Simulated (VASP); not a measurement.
**C: single point with PBE+D3(BJ)**

System: C, a slab with vacuum.

```xyz
4
Lattice="2.4657 0.0000 0.0000 -1.2329 2.1354 0.0000 0.0000 0.0000 17.5000" Properties=species:S:1:pos:R:3 pbc="T T T"
C     0.0000    1.4236    4.5000
C     1.2329    0.7118    4.5000
C    -0.4110    2.1354    7.5600
C     0.8219    1.4236    7.5600
```

This cell differs from its parent crystal: layers slid over each other.

| Property | Result |
| --- | --- |
| Program | VASP 6.6.1 |
| Task | single point |
| Functional | PBE |
| Dispersion | D3(BJ) |
| Potentials or basis | VASP PAW PBE potentials, release 64 (C) |
| Cutoff | 520 eV |
| k mesh | 15 × 15 × 1 |
| Occupations | gaussian, width 0.1 eV |
| Spin | no spin polarisation |
| Dipole correction | yes |
| Further INCAR settings | ALGO = Normal; EDIFF = 1e-06; NBANDS = 16 |

The largest force is 0.138 eV/Å and the dispersion energy per atom is -0.127 eV.

Forces in eV/Å, atoms in the order of the input:
```
C    0.017 -0.024 -0.134
C    0.012 -0.027 -0.134
C   -0.012  0.027  0.134
C   -0.017  0.024  0.134
```

Run time: 65 s on 1 thread of Intel(R) Xeon(R) 6975P-C (Granite Rapids), with other jobs on the host, peak memory 0.24 GiB.

Caveat: the cell differs from its parent crystal (layers slid over each other).
